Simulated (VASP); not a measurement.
A run of VASP 6.6.1 is set up as follows.

File INCAR:

```
SYSTEM = PtS2
ALGO = Normal ; DIPOL = 0.5 0.5 0.287
EDIFF = 1E-6 ; ENCUT = 400
GGA = PE ; GGA_COMPAT = .False.
IDIPOL = 3 ; ISIF = 2
ISMEAR = 0 ; IVDW = 12
LASPH = .True. ; LCHARG = .False.
LDIPOL = .True. ; LREAL = .False.
LWAVE = .False. ; NBANDS = 18
NELM = 120 ; NELMDL = -8
PREC = Accurate ; SIGMA = 0.03
```

Contents of KPOINTS:

```
k-points
0
Gamma
  12 12 1
  0 0 0
```

File POSCAR:

```
PtS2
1.0
    3.5414559606      0.0000000000      0.0000000000
   -1.7707279803      3.0669908283      0.0000000000
    0.0000000000      0.0000000000     28.7200000024
S Pt
2 1
Direct
    0.3333333333      0.6666666667      0.2433204616
    0.6666666667      0.3333333333      0.3297993155
    0.0000000000      0.0000000000      0.2865598886
```

Potentials or basis: VASP PAW PBE potentials, release 64 (S, Pt).

The run is started by

```bash
$ cat potpaw_PBE.64/S/POTCAR potpaw_PBE.64/Pt/POTCAR > POTCAR
$ mpirun -np 1 vasp_std > vasp.out
```

Problem. Predict the largest force.

Solution. 0.039 eV/Å.

Problem. What does it give for the band gap on the k mesh?

Solution. 1.83 eV (least direct gap 1.97 eV).

Forces on the atoms (eV/Å):
```
S    0.000  0.000  0.039
S    0.000  0.000 -0.039
Pt   0.000  0.000  0.000
```

Caveat: spin-orbit coupling is left out, which moves the levels of the heavy elements.

The PBE+D3(BJ) single point behind this (3 atoms in its input) took 1.9 min on one MPI rank of Intel Xeon 8481C. The host was shared, so the time is rough.
